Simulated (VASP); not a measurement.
Here is a VASP 6.6.1 calculation.

The input INCAR:

```
SYSTEM = AcC
PREC = Accurate
ENCUT = 600
EDIFF = 1E-7
ISMEAR = 0
SIGMA = 0.05
LREAL = .FALSE.
LASPH = .TRUE.
NELM = 200
ALGO = Normal
ISIF = 4
LWAVE = .FALSE.
LCHARG = .FALSE.
GGA = PS
IBRION = 2
NSW = 60
EDIFFG = -0.01
GGA_COMPAT = .FALSE.
NELMIN = 4
LMAXMIX = 6
```

Contents of KPOINTS:

```
Automatic mesh
0
G
  8 8 6
  0 0 0
```

Contents of POSCAR:

```
AcC
1.0
    4.3801053931      0.0000000000      0.0000000000
   -2.1900526965      3.7932825417      0.0000000000
    0.0000000000      0.0000000000      5.9396960226
Ac C
2 2
Direct
    0.6666666667      0.3333333333      0.0625394424
    0.3333333333      0.6666666667      0.5625394424
    0.6666666667      0.3333333333      0.5626605576
    0.3333333333      0.6666666667      0.0626605576
```

Potentials or basis: VASP PAW PBE potentials, release 64 (Ac, C).

Command:

```console
$ cat potpaw_PBE.64/Ac/POTCAR potpaw_PBE.64/C/POTCAR > POTCAR
$ mpirun -np 1 vasp_std > vasp.out
```

(1) Predict the band gap on the k mesh.

## Answers

(1) zero (bands 15 and 16 overlap by 1.91 eV).

Caveat: spin-orbit coupling is left out, which moves the levels of the heavy elements.

The PBEsol cell relaxation behind this (4 atoms in its input) took 3.1 min on one MPI rank of Intel Xeon 8259CL. The host was shared with other jobs, which can slow a run.
